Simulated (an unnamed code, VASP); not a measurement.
# One calculation of Ga3Se, two programs

```
CELL_PARAMETERS angstrom
6.15818 0.00000 0.00000
-3.07909 5.33314 0.00000
0.00000 0.00000 5.47312
ATOMIC_POSITIONS crystal
Ga 0.68761 0.68761 0.67935
Ga 0.31239 0.31239 0.32065
Ga 0.00000 0.31239 0.67935
Ga 0.31239 0.00000 0.67935
Ga 0.68761 0.00000 0.32065
Ga 0.00000 0.68761 0.32065
Se 0.66667 0.33333 0.00000
Se 0.33333 0.66667 0.00000
```

Change from the starting cell: species swapped into the TiCl3 type (P-31m, No. 162).

Alike in both runs: functional PBE; k mesh 3 × 3 × 4; occupations gaussian, width 0.1 eV; no spin polarisation.

The unnamed code relaxed the structure, and its values are those at the end. VASP's run is a single point on that final structure, the one shown.

```csv
,VASP,unnamed code
version,VASP 6.6.1,unnamed code
potentials or method,"VASP PAW PBE potentials, release 64 (Ga_d, Se)","scalar-relativistic, plane waves, PAW"
plane-wave cutoff (eV),520,420
valence electrons in the cell,90,110
```

|  | VASP | unnamed code | unnamed code less VASP |
| --- | --- | --- | --- |
| gap on the k mesh at the Fermi level (eV) | none | none | - |
| pressure (GPa) | 0.0 | -0.1 | -0.09 |
| rms of the force components (eV/Å) | 0.017 | 0.018 | +0.0016 |

A gap of «none» marks a metal or a gap that the smearing closes. VASP's potentials hold 90 valence electrons a cell and the unnamed code's 110, so a difference there can come from the potentials and not from the codes.

The k mesh is coarse, so the values compare programs but aren't converged.

How long it took:

- unnamed code: 40 s of wall time on 1 thread of an Intel Xeon 6975P-C (Granite Rapids), started by `dft run input.yaml --threads 1 --pin off --max-ram 2560MiB --backend cpu --events-out ev --progress --plain --runs-dir out`.

Each time is that of a single run on a shared host, so it is rough. The unnamed code's time covers its whole relaxation, of 9 steps. The unnamed code was a development build.
